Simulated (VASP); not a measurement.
Set up this calculation in VASP 6.6.1, as the native input.

- Task: single point
- Functional: PBE
- Dispersion: D3(BJ)
- Potentials or basis: VASP PAW PBE potentials, release 64 (Ba_sv, O)
- Cutoff: 520 eV
- k mesh: 2 × 2 × 2
- Occupations: gaussian, width 0.15 eV
- Spin: no spin polarisation
- Dipole correction: no
- Further INCAR settings: LREAL = Auto; ALGO = Normal; EDIFF = 1e-06; NBANDS = 97

The structure of Ba16O (a cell with a defect) lies in POSCAR:

```
Ba16O
1.0
   10.0400000000      0.0000000000      0.0000000000
    0.0000000000     10.0400000000      0.0000000000
    0.0000000000      0.0000000000     10.0400000000
Ba O
16 1
Direct
    0.0031826693      0.0000419323      0.0309551793
    0.5155513944      0.0000645418     -0.0116739044
    0.0030907371      0.5000589641      0.0046975100
    0.0031124502      0.0000395418      0.4681892430
    0.2481253984      0.2192578685      0.2497300797
    0.4927802789      0.5000422311     -0.0087482072
    0.5157315737      0.0000641434      0.5110884462
    0.7345371514      0.2613108566      0.2496465139
    0.0029205179      0.5000603586      0.4946661355
    0.2481339641      0.7808539841      0.2497340637
    0.2472522908      0.2452551793      0.7495373506
    0.4929728088      0.5000426295      0.5081008964
    0.7345124502      0.7387865538      0.2496460159
    0.7580239044      0.2580173307      0.7497260956
    0.2472732072      0.7548430279      0.7495378486
    0.7580059761      0.7420863546      0.7497271912
    0.1263798805      1.0000581673      0.2495596614
```

The input as run:

INCAR

```
PREC = Accurate ; ENCUT = 520
EDIFF = 1E-6 ; ISMEAR = 0
SIGMA = 0.15 ; LREAL = Auto
LASPH = True ; NELM = 100
ALGO = Normal ; ISIF = 2
LWAVE = False ; LCHARG = False
GGA = PE ; IVDW = 12
NBANDS = 97
```

KPOINTS

```
Automatic mesh
0
Gamma
  2 2 2
```

Potentials or basis: VASP PAW PBE potentials, release 64 (Ba_sv, O).

Launch:

```console
$ cat potpaw_PBE.64/Ba_sv/POTCAR potpaw_PBE.64/O/POTCAR > POTCAR
$ mpirun -np 1 vasp_std > vasp.out
```

Results of the run:

| Property | Result |
| --- | --- |
| Pressure | -0.1 GPa |
| Largest force | 0.212 eV/Å |
| Band gap on the k mesh | zero (bands 83 and 84 overlap by 0.41 eV) |
| Dispersion energy per atom | -0.192 eV |

Caveat: spin-orbit coupling is left out, which moves the levels of the heavy elements.

Run time: 43 min on 1 thread of Oxide Virtual Turin-like Processor, on a shared host, peak memory 1.2 GiB.
